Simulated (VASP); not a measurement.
A run of VASP 6.6.1:

File INCAR:

```
PREC = Accurate
ENCUT = 500
EDIFF = 1E-6
ISMEAR = 1
SIGMA = 0.1
LREAL = False
LASPH = True
NELM = 120
ALGO = Normal
ISIF = 2
LWAVE = False
LCHARG = False
GGA = PS
NBANDS = 16
GGA_COMPAT = False
```

KPOINTS

```
regular mesh
0
Gamma
  4 4 4
```

Contents of POSCAR:

```
Al2Au
1.0
    0.0000000000      3.0000000000      3.0000000000
    3.0000000000      0.0000000000      3.0000000000
    3.0000000000      3.0000000000      0.0000000000
Al Au
2 1
Direct
    0.2507473890      0.2500121368      0.2501927027
    0.7495855569      0.7490505099      0.7503266544
   -0.0000456087      0.0001284037     -0.0000711443
```

Potentials or basis: VASP PAW PBE potentials, release 64 (Al, Au).

The run is started by

```sh
$ cat potpaw_PBE.64/Al/POTCAR potpaw_PBE.64/Au/POTCAR > POTCAR
$ mpirun -np 1 vasp_std > vasp.out
```

Hardware: 1 thread of Intel Xeon 8481C (shared host).

Question: Estimate the wall time of this run.

Answer: Wall time 16 s on 1 thread of Intel Xeon 8481C, with other jobs on the host, peak memory 0.19 GiB. Counts: scf iterations 12, k points 36.
